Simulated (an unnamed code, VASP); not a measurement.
One calculation of Nb, two programs

```
CELL_PARAMETERS angstrom
0.00000 1.93789 2.51926
1.93789 0.00000 2.51926
1.93789 1.93789 0.00000
ATOMIC_POSITIONS crystal
Nb 0.00000 0.00000 0.00000
```

Alike in both runs: task single point; functional r2SCAN; k mesh 22 × 22 × 22; occupations gaussian, width 0.15 eV; no spin polarisation.

|  | VASP | unnamed code |
| --- | --- | --- |
| version | VASP 6.6.1 | unnamed code |
| potentials or method | VASP PAW PBE potentials, release 64 (Nb_sv) | scalar-relativistic, plane waves, PAW |
| plane-wave cutoff (eV) | 520 | 500 |
| valence electrons in the cell | 13 | 13 |

```csv
,VASP,unnamed code,unnamed code less VASP
gap on the k mesh at the Fermi level (eV),none,none,-
pressure (GPa),-5.0,-4.8,+0.18
"traceless stress, the component that is largest in VASP (GPa)",-2.63,-2.60,+0.037
```

VASP's potentials were made for PBE, not for r2SCAN. A gap of «none» marks a metal or a gap that the smearing closes. The functional is the same, so the differences come from potentials, cutoffs and numerics.

Cost of the runs:

|  | VASP | unnamed code |
| --- | --- | --- |
| wall time | not given | 24 s |
| run on | 1 core | 1 thread |
| processor | Intel Xeon 8259CL | Arm Neoverse V2 |
| launch command | `mpirun -np 1 vasp_std > vasp.out` | `dft run input.yaml --threads 1 --pin off --max-ram 2560MiB --backend cpu --events-out ev --progress --plain --runs-dir out` |

Each time is that of a single run on a host shared with other jobs, which can slow it. A time includes anything else that the run computed. The unnamed code was a development build.
